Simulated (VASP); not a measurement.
# ZrC (Fm-3m) in VASP: a series of runs

Runs on ZrC. Level: PBE. Tasks: single point.

Program: VASP 6.6.1. These are calculated values, not measurements. Logs are shortened: lines on timing, memory, paths and dates and some standing lists are left out, and cuts for length are marked.

**1. The cell of the first run**

The structure is cubic, space group Fm-3m (No. 225). The conventional cell has a = 4.761 Å, b = 4.761 Å, c = 4.761 Å, α = 90.00°, β = 90.00°, γ = 90.00°. Within 3.1 Å of Zr (site symmetry m-3m) lie 6 C at 2.38 Å. Within 3.1 Å of C (site symmetry m-3m) lie 6 Zr at 2.38 Å.

**2. Single point, PBE**

File INCAR:

```
  PREC = Accurate
  ENCUT = 600
  EDIFF = 1E-6
  ISMEAR = 0
  SIGMA = 0.1
  LREAL = F
  LASPH = T
  NELM = 120
  ALGO = Normal
  ISIF = 2
  LWAVE = F
  LCHARG = F
  GGA = PE
  NBANDS = 15
  GGA_COMPAT = F
```

File KPOINTS:

```
Automatic mesh
0
Gamma
  6 6 6
```

File POSCAR:

```
ZrC
1.0
    0.0000000000      2.3805332553      2.3805332553
    2.3805332553      0.0000000000      2.3805332553
    2.3805332553      2.3805332553      0.0000000000
Zr C
1 1
Direct
    0.0000000000      0.0000000000      0.0000000000
    0.5000000000      0.5000000000      0.5000000000
```

Potentials or basis: VASP PAW PBE potentials, release 64 (Zr_sv, C).

On the command line:

```bash
$ cat potpaw_PBE.64/Zr_sv/POTCAR potpaw_PBE.64/C/POTCAR > POTCAR
$ mpirun -np 1 vasp_std > vasp.out
```

OUTCAR:

```text
PREC = Accurate
   ENCUT = 600
   EDIFF = 1E-6
   ISMEAR = 0
   LREAL = F
   LASPH = T
   NELM = 120
   ISIF = 2
   GGA = PE

 ion  position               nearest neighbor table
   1  0.000  0.000  0.000-   2 2.38   2 2.38   2 2.38   2 2.38   2 2.38   2 2.38
   2  0.500  0.500  0.500-   1 2.38   1 2.38   1 2.38   1 2.38   1 2.38   1 2.38

  LATTYP: Found a face centered cubic cell.
 ALAT       =     4.7610665106

  Lattice vectors:

 A1 = (   0.0000000000,   2.3805332553,   2.3805332553)
 A2 = (   2.3805332553,   0.0000000000,   2.3805332553)
 A3 = (   2.3805332553,   2.3805332553,   0.0000000000)

Analysis of symmetry for initial positions (statically):
=====================================================================
 Subroutine PRICEL returns:
 Original cell was already a primitive cell.

 Routine SETGRP: Setting up the symmetry group for a
 face centered cubic supercell.

 Subroutine GETGRP returns: Found 48 space group operations
 (whereof 48 operations were pure point group operations)
 out of a pool of 48 trial point group operations.

The static configuration has the point symmetry O_h .

Analysis of symmetry for dynamics (positions and initial velocities):
=====================================================================
 Subroutine PRICEL returns:
 Original cell was already a primitive cell.

 Routine SETGRP: Setting up the symmetry group for a
 face centered cubic supercell.

 Subroutine GETGRP returns: Found 48 space group operations
 (whereof 48 operations were pure point group operations)
 out of a pool of 48 trial point group operations.

The dynamic configuration has the point symmetry O_h .

 Subroutine INISYM returns: Found 48 space group operations
 (whereof 48 operations are pure point group operations),
 and found     1 'primitive' translations

----------------------------------------------------------------------------------------

                                     Primitive cell

  volume of cell :      26.9807

  direct lattice vectors                    reciprocal lattice vectors
     0.000000000  2.380533255  2.380533255    -0.210036973  0.210036973  0.210036973
     2.380533255  0.000000000  2.380533255     0.210036973 -0.210036973  0.210036973
     2.380533255  2.380533255  0.000000000     0.210036973  0.210036973 -0.210036973

  length of vectors
     3.366582415  3.366582415  3.366582415     0.363794709  0.363794709  0.363794709

  position of ions in fractional coordinates (direct lattice)
     0.000000000  0.000000000  0.000000000
     0.500000000  0.500000000  0.500000000

  ion indices of the primitive-cell ions
   primitive index   ion index
                 1           1
                 2           2

----------------------------------------------------------------------------------------

 KPOINTS: Automatic mesh

Automatic generation of k-mesh.
 Grid dimensions read from file:
 generate k-points for:    6    6    6

 Generating k-lattice:

  Cartesian coordinates                     Fractional coordinates (reciprocal lattice)
    -0.035006162  0.035006162  0.035006162     0.166666667  0.000000000  0.000000000
     0.035006162 -0.035006162  0.035006162     0.000000000  0.166666667  0.000000000
     0.035006162  0.035006162 -0.035006162     0.000000000  0.000000000  0.166666667

  Length of vectors
     0.060632452  0.060632452  0.060632452

  Shift w.r.t. Gamma in fractional coordinates (k-lattice)
     0.000000000  0.000000000  0.000000000

 Subroutine IBZKPT returns following result:
 ===========================================

 Found     16 irreducible k-points:

 Following reciprocal coordinates:
            Coordinates               Weight
  0.000000  0.000000  0.000000      1.000000
  0.166667  0.000000  0.000000      8.000000
  0.333333  0.000000  0.000000      8.000000
  0.500000  0.000000  0.000000      4.000000
  0.166667  0.166667  0.000000      6.000000
  0.333333  0.166667  0.000000     24.000000
[... 8 lines left out ...]
 -0.333333  0.333333  0.166667     24.000000
 -0.333333  0.500000  0.166667     12.000000
   k-points           NKPTS =     16   k-points in BZ     NKDIM =     16   number of bands    NBANDS=     15
   number of dos      NEDOS =    301   number of ions     NIONS =      2
   total plane-waves  NPLWV =  21952
   dimension x,y,z NGX =    28 NGY =   28 NGZ =   28
   dimension x,y,z NGXF=    56 NGYF=   56 NGZF=   56
   ions per type =               1   1
   NGX,Y,Z   is equivalent  to a cutoff of  13.83, 13.83, 13.83 a.u.
   NGXF,Y,Z  is equivalent  to a cutoff of  27.65, 27.65, 27.65 a.u.
 SYSTEM =  unknown system
   PREC   = accura    normal or accurate (medium, high low for compatibility)
   ISTART =      0    job   : 0-new  1-cont  2-samecut
   ICHARG =      2    charge: 1-file 2-atom 10-const
   ISPIN  =      1    spin polarized calculation?
   LNONCOLLINEAR =      F non collinear calculations
   LSORBIT =      F    spin-orbit coupling
   LASPH  =      T    aspherical Exc in radial PAW
   ENCUT  =  600.0 eV  44.10 Ry    6.64 a.u.   6.72  6.72  6.72*2*pi/ulx,y,z
   NELM   =    120;   NELMIN=  2; NELMDL= -5     # of ELM steps
   EDIFF  = 0.1E-05   stopping-criterion for ELM
   LREAL  =      F    real-space projection
   EDIFFG = 0.1E-04   stopping-criterion for IOM
   NSW    =      0    number of steps for IOM
   IBRION =     -1    ionic relax: 0-MD 1-quasi-New 2-CG
   NFREE  =      0    steps in history (QN), initial steepest desc. (CG)
   ISIF   =      2    stress and relaxation
   ISYM   =      2    0-nonsym 1-usesym 2-fastsym
   POTIM  = 0.5000    time-step for ionic-motion
   TEBEG  =    0.0;   TEEND  =   0.0 temperature during run
   PSTRESS=    0.0 pullay stress
   NELECT =      16.0000    total number of electrons
   NUPDOWN=      -1.0000    fix difference up-down
   EMIN   =  10.00;   EMAX   =-10.00  energy-range for DOS
   EFERMI =   0.00;   METHOD = LEGACY
   ISMEAR =     0;   SIGMA  =   0.10  broadening in eV -4-tet -1-fermi 0-gaus
   EFERMI_NEDOS =   21; number of points for ismear=-14 and -15
   IALGO  =     38    algorithm
   IMIX   =      4    mixing-type and parameters
     AMIX     =   0.40;   BMIX     =  1.00
     AMIX_MAG =   1.60;   BMIX_MAG =  1.00
  volume/ion in A,a.u.               =      13.49        91.04
  Fermi-wavevector in a.u.,A,eV,Ry     =   1.375405  2.599138 25.738668  1.891739
  Thomas-Fermi vector in A             =   2.500744
   LORBIT       =      0    0 simple, 1 ext, 2 COOP (PROOUT), +10 PAW based schemes
   GGA     = PE    functional components
   LHFCALC =     F    Hartree Fock is set to
   AEXX    =    0.0000 exact exchange contribution
   IVDW    =     0    specifies the selected vdW correction
   LEPSILON=     F    determine dielectric tensor
   LRPA    =     F    only Hartree local field effects (RPA)
 non-spin polarized calculation
 Gauss-broadening in eV      SIGMA  =   0.10
  energy-cutoff  :      600.00
  volume of cell :       26.98
 maximum number of plane-waves:       934
   NGX = 13   NGY = 13   NGZ = 13

 number of electron      16.0000000 magnetization

 Free energy of the ion-electron system (eV)
  ---------------------------------------------------
  ext. energy  EPLUGINS =         0.00000000
  ---------------------------------------------------
  free energy    TOTEN  =       -19.43601189 eV

  energy without entropy =      -19.43499677  energy(sigma->0) =      -19.43550433

 E-fermi :   9.0970     XC(G=0): -11.9431

 val. band max:        8.9569559531   @ k =   0.1667   0.1667   0.0000
 cond. band min:       9.2082634353   @ k =   0.5000   0.5000   0.0000
 fundamental gap:      0.2513074822
 Fermi energy:         9.0969836406

 k-point     1 :       0.0000    0.0000    0.0000
  band No.  band energies     occupation
      1     -39.0845      2.00000
      2     -16.8177      2.00000
      3     -16.8177      2.00000
      4     -16.8177      2.00000
      5      -1.9851      2.00000
      6      10.1125      0.00000
      7      10.1125      0.00000
      8      10.1125      0.00000
      9      10.2522      0.00000
     10      10.2522      0.00000
     11      10.2523      0.00000
     12      11.8752      0.00000
     13      11.8752      0.00000
     14      16.0575      0.00000
     15      19.5666      0.00000

 k-point     2 :       0.1667    0.0000    0.0000
  band No.  band energies     occupation
      1     -39.0635      2.00000
      2     -17.0125      2.00000
      3     -16.8355      2.00000
      4     -16.8355      2.00000
      5      -1.4197      2.00000
      6       7.8002      2.00000
      7       8.3436      2.00000
      8       8.3436      2.00000
      9      10.9847      0.00000
     10      10.9847      0.00000
     11      11.3995      0.00000
     12      14.1228      0.00000
     13      14.1228      0.00000
     14      17.1881      0.00000
     15      20.9872      0.00000

 k-point     3 :       0.3333    0.0000    0.0000
  band No.  band energies     occupation
      1     -39.0211      2.00000
      2     -17.3815      2.00000
      3     -16.8706      2.00000
      4     -16.8706      2.00000
      5      -0.0762      2.00000
      6       5.3412      2.00000
      7       6.8826      2.00000
      8       6.8826      2.00000
      9      12.4453      0.00000
     10      12.4453      0.00000
     11      12.5456      0.00000
     12      17.1683      0.00000
     13      17.1683      0.00000
     14      17.6228      0.00000
     15      22.5945      0.00000
[... 199 lines left out ...]
 k-point    15 :      -0.3333    0.3333    0.1667
  band No.  band energies     occupation
      1     -38.9787      2.00000
      2     -17.3706      2.00000
      3     -17.1710      2.00000
      4     -17.0000      2.00000
      5       0.0684      2.00000
      6       5.6313      2.00000
      7       6.8080      2.00000
      8       7.0650      2.00000
      9      12.3201      0.00000
     10      12.4819      0.00000
     11      14.3858      0.00000
     12      16.3912      0.00000
     13      16.7970      0.00000
     14      20.3675      0.00000
     15      22.3471      0.00000

 k-point    16 :      -0.3333    0.5000    0.1667
  band No.  band energies     occupation
      1     -38.9717      2.00000
      2     -17.3586      2.00000
      3     -17.1642      2.00000
      4     -17.0788      2.00000
      5      -0.3460      2.00000
      6       6.9080      2.00000
      7       6.9756      2.00000
      8       7.1672      2.00000
      9      10.9723      0.00000
     10      13.5855      0.00000
     11      14.5686      0.00000
     12      15.1373      0.00000
     13      16.3836      0.00000
     14      21.0385      0.00000
     15      21.3211      0.00000

------------------------ aborting loop because EDIFF is reached ----------------------------------------

  FORCE on cell =-STRESS in cart. coord.  units (eV):
  Direction    XX          YY          ZZ          XY          YZ          ZX
  --------------------------------------------------------------------------------------
  -------------------------------------------------------------------------------------
  Total       -1.1248267     -1.1248267     -1.1248267     -0.0000000      0.0000000     -0.0000000
  in kB      -66.7949193    -66.7949193    -66.7949193     -0.0000000      0.0000000     -0.0000000
  external PRESSURE =     -66.7949193 kB  Pullay stress =       0.0000000 kB

 VOLUME and BASIS-vectors are now :
 -----------------------------------------------------------------------------
  energy-cutoff  :      600.00
  volume of cell :       26.98
      direct lattice vectors                 reciprocal lattice vectors
     0.000000000  2.380533255  2.380533255    -0.210036973  0.210036973  0.210036973
     2.380533255  0.000000000  2.380533255     0.210036973 -0.210036973  0.210036973
     2.380533255  2.380533255  0.000000000     0.210036973  0.210036973 -0.210036973

 POSITION                                       TOTAL-FORCE (eV/Angst)
 -----------------------------------------------------------------------------------
      0.00000      0.00000      0.00000        -0.000000     -0.000000      0.000000
      2.38053      2.38053      2.38053         0.000000      0.000000     -0.000000
 -----------------------------------------------------------------------------------
    total drift:                                0.000000      0.000000      0.000000

  FREE ENERGIE OF THE ION-ELECTRON SYSTEM (eV)
  ---------------------------------------------------
  free  energy   TOTEN  =       -19.4360118914 eV

  energy  without entropy=      -19.4349967723  energy(sigma->0) =      -19.43550433
```

It took 12 s on 1 thread of Intel Xeon 8481C, shared host; peak memory 0.15 GiB.

Results:

```yaml
Free_energy: -19.4360 eV
Pressure: -6.7 GPa
Band_gap_on_the_k_mesh: zero (bands 8 and 9 overlap by 1.20 eV)
```

Caveat: the k points lie up to 0.38 Å⁻¹ apart, too coarse for converged energies and pressures of a metal.

**3. Single point, PBE**

This run uses another cell than the first one, of 13.05 Å³/atom.

File INCAR:

```
SYSTEM = ZrC
ALGO = Normal
EDIFF = 1E-6
ENCUT = 600
GGA = PE
GGA_COMPAT = .FALSE.
ISIF = 2
ISMEAR = 0
LASPH = .TRUE.
LCHARG = .FALSE.
LREAL = .FALSE.
LWAVE = .FALSE.
NBANDS = 15
NELM = 120
PREC = Accurate
SIGMA = 0.1
```

File KPOINTS:

```
k-points
0
G
  16 16 16
  0 0 0
```

File POSCAR:

```
ZrC
1.0
    0.0000000000      2.3544378064      2.3544378064
    2.3544378064      0.0000000000      2.3544378064
    2.3544378064      2.3544378064      0.0000000000
Zr C
1 1
Direct
    0.0000000000      0.0000000000      0.0000000000
    0.5000000000      0.5000000000      0.5000000000
```

Potentials or basis: VASP PAW PBE potentials, release 64 (Zr_sv, C).

On the command line:

```bash
$ cat potpaw_PBE.64/Zr_sv/POTCAR potpaw_PBE.64/C/POTCAR > POTCAR
$ mpirun -np 1 vasp_std > vasp.out
```

Wall time 41 s (1 thread of Intel Xeon 8481C, shared host); peak memory 0.21 GiB.

The run converged. Its results:

| Item | Value |
| --- | --- |
| Free energy | -19.4631 eV |
| Pressure | 0.1 GPa |
| Band gap on the k mesh | zero (bands 8 and 9 overlap by 1.30 eV) |

Levels at points of the mesh, in eV from the Fermi level:
```
           k point  band 5  band 6  band 7  band 8  band 9  band 10  band 11  band 12
(0.00, 0.00, 0.00)  -11.28    0.94    0.94    0.94    1.10     1.10     1.10     2.81
(0.50, 0.00, 0.00)   -8.23   -5.26   -2.90   -2.90    4.48     4.48     5.31     6.52
(0.50, 0.50, 0.00)  -10.11   -2.06   -1.73    0.06    0.06     4.43     5.64     5.64
```

The gap in the log of VASP goes by the Fermi energy; the results here count the filled bands.